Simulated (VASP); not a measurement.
# Bi (P6_3/mmc) in VASP: relaxation of cell and atoms with PBE

Aim: the relaxation of cell and atoms of Bi with PBE.

All numbers are computed with VASP 6.6.1; they aren't measurements. Logs are shortened: lines on timing, memory, paths and dates and some standing lists are left out, and cuts for length are marked.

## (1) The cell of the first run

Symmetry: P6_3/mmc, No. 194, hexagonal system. Conventional cell: a = 3.558 Å, b = 3.558 Å, c = 11.620 Å, α = 90.00°, β = 90.00°, γ = 120.00°. Bi (site symmetry -3m) has 12 Bi at 3.56 Å within 4.7 Å. Within 4.7 Å of Bi (site symmetry -6m2) lie 12 Bi at 3.56 Å.

This isn't the form of Bi at room conditions, which is rhombohedral.

## (2) Relaxation of cell and atoms, PBE

The input, INCAR:

```
SYSTEM = Bi
PREC     = Accurate       ! precision mode
ENCUT    = 600            ! plane-wave cutoff, eV
EDIFF    = 1E-6           ! SCF threshold, eV
ISMEAR   = -1             ! smearing method
SIGMA    = 0.1            ! smearing width, eV
LREAL    = .FALSE.        ! projectors in reciprocal space
LASPH    = .TRUE.         ! aspherical terms in the spheres
NELM     = 60             ! most SCF steps
ALGO     = Normal         ! electronic algorithm
ISIF     = 3              ! what is computed and relaxed
LWAVE    = .FALSE.        ! write WAVECAR
LCHARG   = .FALSE.        ! write CHGCAR
GGA      = PE             ! functional
IBRION   = 2              ! ionic algorithm
NSW      = 80             ! ionic steps
EDIFFG   = -0.01          ! ionic threshold
```

The input, KPOINTS:

```
Automatic mesh
0
G
  10 10 3
  0 0 0
```

The input, POSCAR:

```
Bi
1.0
    3.5579831475      0.0000000000      0.0000000000
   -1.7789915738      3.0813037920      0.0000000000
    0.0000000000      0.0000000000     11.6203729598
Bi
4
Direct
    0.0000000000      0.0000000000      0.0000000000
    0.0000000000      0.0000000000      0.5000000000
    0.3333333333      0.6666666667      0.2500000000
    0.6666666667      0.3333333333      0.7500000000
```

Potentials or basis: VASP PAW PBE potentials, release 64 (Bi_d).

On the command line:

```sh
cat potpaw_PBE.64/Bi_d/POTCAR > POTCAR
mpirun -np 1 vasp_std > vasp.out
```

OUTCAR:

```text
SYSTEM = Bi
   PREC = Accurate
   ENCUT = 600
   EDIFF = 1E-6
   ISMEAR = -1
   LREAL = .FALSE.
   LASPH = .TRUE.
   NELM = 60
   ISIF = 3
   GGA = PE
   IBRION = 2
   NSW = 80
   EDIFFG = -0.01

 ion  position               nearest neighbor table
   1  0.000  0.000  0.000-   3 3.56   4 3.56   4 3.56   3 3.56   4 3.56   3 3.56
   2  0.000  0.000  0.500-   3 3.56   4 3.56   4 3.56   3 3.56   4 3.56   3 3.56
   3  0.333  0.667  0.250-   1 3.56   2 3.56   1 3.56   2 3.56   1 3.56   2 3.56
   4  0.667  0.333  0.750-   1 3.56   2 3.56   1 3.56   2 3.56   1 3.56   2 3.56

  LATTYP: Found a hexagonal cell.
 ALAT       =     3.5579831475
 C/A-ratio  =     3.2660000000

  Lattice vectors:

 A1 = (   3.5579831475,   0.0000000000,   0.0000000000)
 A2 = (  -1.7789915738,   3.0813037920,   0.0000000000)
 A3 = (   0.0000000000,   0.0000000000,  11.6203729598)

Analysis of symmetry for initial positions (statically):
=====================================================================
 Subroutine PRICEL returns:
 Original cell was already a primitive cell.

 Routine SETGRP: Setting up the symmetry group for a
 hexagonal supercell.

 Subroutine GETGRP returns: Found 24 space group operations
 (whereof 12 operations were pure point group operations)
 out of a pool of 24 trial point group operations.

The static configuration has the point symmetry D_3d.
 The point group associated with its full space group is D_6h.

Analysis of symmetry for dynamics (positions and initial velocities):
=====================================================================
 Subroutine PRICEL returns:
 Original cell was already a primitive cell.

 Routine SETGRP: Setting up the symmetry group for a
 hexagonal supercell.

 Subroutine GETGRP returns: Found 24 space group operations
 (whereof 12 operations were pure point group operations)
 out of a pool of 24 trial point group operations.

The dynamic configuration has the point symmetry D_3d.
 The point group associated with its full space group is D_6h.

 Subroutine INISYM returns: Found 24 space group operations
 (whereof 12 operations are pure point group operations),
 and found     1 'primitive' translations

----------------------------------------------------------------------------------------

                                     Primitive cell

  volume of cell :     127.3968

  direct lattice vectors                    reciprocal lattice vectors
     3.557983147  0.000000000  0.000000000     0.281058105  0.162268972  0.000000000
    -1.778991574  3.081303792  0.000000000     0.000000000  0.324537945  0.000000000
     0.000000000  0.000000000 11.620372960     0.000000000  0.000000000  0.086055758

  length of vectors
     3.557983147  3.557983148 11.620372960     0.324537945  0.324537945  0.086055758

  position of ions in fractional coordinates (direct lattice)
     0.000000000  0.000000000  0.000000000
     0.000000000  0.000000000  0.500000000
     0.333333333  0.666666667  0.250000000
     0.666666667  0.333333333  0.750000000

  ion indices of the primitive-cell ions
   primitive index   ion index
                 1           1
                 2           2
                 3           3
                 4           4

----------------------------------------------------------------------------------------

 KPOINTS: Automatic mesh

Automatic generation of k-mesh.
 Grid dimensions read from file:
 generate k-points for:   10   10    3

 Generating k-lattice:

  Cartesian coordinates                     Fractional coordinates (reciprocal lattice)
     0.028105810  0.016226897  0.000000000     0.100000000  0.000000000  0.000000000
     0.000000000  0.032453794  0.000000000     0.000000000  0.100000000  0.000000000
     0.000000000  0.000000000  0.028685253     0.000000000  0.000000000  0.333333333

  Length of vectors
     0.032453794  0.032453794  0.028685253

  Shift w.r.t. Gamma in fractional coordinates (k-lattice)
     0.000000000  0.000000000  0.000000000

 Subroutine IBZKPT returns following result:
 ===========================================

 Found     28 irreducible k-points:

 Following reciprocal coordinates:
            Coordinates               Weight
  0.000000  0.000000  0.000000      1.000000
  0.100000 -0.000000  0.000000      6.000000
  0.200000 -0.000000  0.000000      6.000000
  0.300000  0.000000  0.000000      6.000000
  0.400000  0.000000  0.000000      6.000000
  0.500000  0.000000  0.000000      3.000000
[... 16 lines left out ...]
  0.300000  0.100000  0.333333     24.000000
  0.400000  0.100000  0.333333     24.000000
 [... further k-points ...]
   k-points           NKPTS =     28   k-points in BZ     NKDIM =     28   number of bands    NBANDS=     36
   number of dos      NEDOS =    301   number of ions     NIONS =      4
   total plane-waves  NPLWV =  75264
   dimension x,y,z NGX =    28 NGY =   28 NGZ =   96
   dimension x,y,z NGXF=    56 NGYF=   56 NGZF=  192
   ions per type =               4
   NGX,Y,Z   is equivalent  to a cutoff of  13.08, 13.08, 13.73 a.u.
   NGXF,Y,Z  is equivalent  to a cutoff of  26.17, 26.17, 27.47 a.u.
 SYSTEM =  Bi
   PREC   = accura    normal or accurate (medium, high low for compatibility)
   ISTART =      0    job   : 0-new  1-cont  2-samecut
   ICHARG =      2    charge: 1-file 2-atom 10-const
   ISPIN  =      1    spin polarized calculation?
   LNONCOLLINEAR =      F non collinear calculations
   LSORBIT =      F    spin-orbit coupling
   LASPH  =      T    aspherical Exc in radial PAW
   ENCUT  =  600.0 eV  44.10 Ry    6.64 a.u.   7.11  7.11 23.21*2*pi/ulx,y,z
   NELM   =     60;   NELMIN=  2; NELMDL= -5     # of ELM steps
   EDIFF  = 0.1E-05   stopping-criterion for ELM
   LREAL  =      F    real-space projection
   EDIFFG = -.1E-01   stopping-criterion for IOM
   NSW    =     80    number of steps for IOM
   IBRION =      2    ionic relax: 0-MD 1-quasi-New 2-CG
   NFREE  =      1    steps in history (QN), initial steepest desc. (CG)
   ISIF   =      3    stress and relaxation
   ISYM   =      2    0-nonsym 1-usesym 2-fastsym
   POTIM  = 0.5000    time-step for ionic-motion
   TEBEG  =    0.0;   TEEND  =   0.0 temperature during run
   PSTRESS=    0.0 pullay stress
   NELECT =      60.0000    total number of electrons
   NUPDOWN=      -1.0000    fix difference up-down
   EMIN   =  10.00;   EMAX   =-10.00  energy-range for DOS
   EFERMI =   0.00;   METHOD = LEGACY
   ISMEAR =    -1;   SIGMA  =   0.10  broadening in eV -4-tet -1-fermi 0-gaus
   EFERMI_NEDOS =   21; number of points for ismear=-14 and -15
   IALGO  =     38    algorithm
   IMIX   =      4    mixing-type and parameters
     AMIX     =   0.40;   BMIX     =  1.00
     AMIX_MAG =   1.60;   BMIX_MAG =  1.00
  volume/ion in A,a.u.               =      31.85       214.93
  Fermi-wavevector in a.u.,A,eV,Ry     =   1.273715  2.406973 22.073427  1.622351
  Thomas-Fermi vector in A             =   2.406523
   LORBIT       =      0    0 simple, 1 ext, 2 COOP (PROOUT), +10 PAW based schemes
   GGA     = PE    functional components
   LHFCALC =     F    Hartree Fock is set to
   AEXX    =    0.0000 exact exchange contribution
   IVDW    =     0    specifies the selected vdW correction
   LEPSILON=     F    determine dielectric tensor
   LRPA    =     F    only Hartree local field effects (RPA)
 conjugate gradient relaxation of ions
 non-spin polarized calculation
  energy-cutoff  :      600.00
  volume of cell :      127.40
 maximum number of plane-waves:      4277
   NGX = 15   NGY = 15   NGZ = 47

--------------------------------------- Ionic step        1  -------------------------------------------

 number of electron      59.9999991 magnetization

 Free energy of the ion-electron system (eV)
  ---------------------------------------------------
  ext. energy  EPLUGINS =         0.00000000
  ---------------------------------------------------
  free energy    TOTEN  =       -14.96559561 eV

  energy without entropy =      -14.87767675  energy(sigma->0) =      -14.92163618

------------------------ aborting loop because EDIFF is reached ----------------------------------------

  FORCE on cell =-STRESS in cart. coord.  units (eV):
  Direction    XX          YY          ZZ          XY          YZ          ZX
  --------------------------------------------------------------------------------------
  -------------------------------------------------------------------------------------
  Total       -0.5224995     -0.5224995      0.4360481      0.0000000      0.0000000     -0.0000000
  in kB       -6.5710983     -6.5710983      5.4838614      0.0000000      0.0000000     -0.0000000
  external PRESSURE =      -2.5527784 kB  Pullay stress =       0.0000000 kB
[... 137 lines left out ...]
  energy  without entropy=      -14.8917464770  energy(sigma->0) =      -14.93280118

--------------------------------------- Ionic step        5  -------------------------------------------

 number of electron      59.9999987 magnetization

 Free energy of the ion-electron system (eV)
  ---------------------------------------------------
  ext. energy  EPLUGINS =         0.00000000
  ---------------------------------------------------
  free energy    TOTEN  =       -14.97392740 eV

  energy without entropy =      -14.89166445  energy(sigma->0) =      -14.93279593

 E-fermi :   7.7572     XC(G=0): -10.2057

 val. band max:        7.7543624391   @ k =   0.2000   0.2000   0.3333
 cond. band min:       7.7685458692   @ k =   0.3000   0.3000   0.3333
 fundamental gap:      0.0141834301
 Fermi energy:         7.7572118833

 k-point     1 :       0.0000    0.0000    0.0000
  band No.  band energies     occupation
      1     -15.3238      2.00000
      2     -15.3203      2.00000
      3     -15.3135      2.00000
      4     -15.3135      2.00000
      5     -15.3123      2.00000
      6     -15.3123      2.00000
[... 925 lines left out ...]
     35       9.6351      0.00000
     36      10.1723      0.00000

 [... further k-points ...]

------------------------ aborting loop because EDIFF is reached ----------------------------------------

  FORCE on cell =-STRESS in cart. coord.  units (eV):
  Direction    XX          YY          ZZ          XY          YZ          ZX
  --------------------------------------------------------------------------------------
  -------------------------------------------------------------------------------------
  Total        0.0018953      0.0018953     -0.0076178     -0.0000000      0.0000000     -0.0000000
  in kB        0.0239453      0.0239453     -0.0962434     -0.0000000      0.0000000     -0.0000000
  external PRESSURE =      -0.0161176 kB  Pullay stress =       0.0000000 kB
[... 19 lines left out ...]
  FREE ENERGIE OF THE ION-ELECTRON SYSTEM (eV)
  ---------------------------------------------------
  free  energy   TOTEN  =       -14.9739273994 eV

  energy  without entropy=      -14.8916644515  energy(sigma->0) =      -14.93279593

 reached required accuracy - stopping structural energy minimisation
```

Wall time 5 min (1 thread of Intel Xeon 8481C, shared host); peak memory 0.33 GiB.

Results:

```yaml
Free_energy: -14.9739 eV
Relaxed_volume: 31.70 Å³/atom
Relaxed_cell: a = 3.525 Å, b = 3.525 Å, c = 11.787 Å, α = 90.00°, β = 90.00°, γ = 120.00°
Space_group_after_relaxing_to_0.1_Å: P6_3/mmc (No. 194)
Energy_gained_by_relaxing: 2.1 meV/atom
Ionic_steps: 5
Pressure_after_relaxing: 0.0 GPa
Band_gap_on_the_k_mesh: zero (bands 30 and 31 overlap by 5.91 eV)
```

Step by step:
```tsv
step	energy change (eV)	largest force (eV/Å)	pressure (GPa)	volume (Å³)
1	0.0000	0.0000	-0.26	127.40
2	-0.0061	0.0000	0.13	126.46
3	-0.0069	0.0000	0.35	126.01
4	-0.0083	0.0000	-0.07	127.01
5	-0.0083	0.0000	0.00	126.82
```

Final structure:
```yaml
crystal:
  lattice:
    - [3.52463, 0.00000, 0.00000]
    - [-1.76231, 3.05242, 0.00000]
    - [0.00000, 0.00000, 11.78729]
  atoms:
    - { symbol: Bi, position: [0.00000, 0.00000, 0.00000] }
    - { symbol: Bi, position: [0.00000, 0.00000, 0.50000] }
    - { symbol: Bi, position: [0.33333, 0.66667, 0.25000] }
    - { symbol: Bi, position: [0.66667, 0.33333, 0.75000] }
```

Levels at points of the mesh, in eV from the Fermi level:
```csv
k point,band 27,band 28,band 29,band 30,band 31,band 32,band 33,band 34
"(0.00, 0.00, 0.00)",-1.28,3.53,3.53,4.17,4.17,4.19,4.19,4.55
"(0.50, 0.00, 0.00)",-3.83,-3.41,-1.43,-0.73,0.54,1.42,1.63,1.64
```

Caveat: spin-orbit coupling is left out, which moves the levels of the heavy elements.
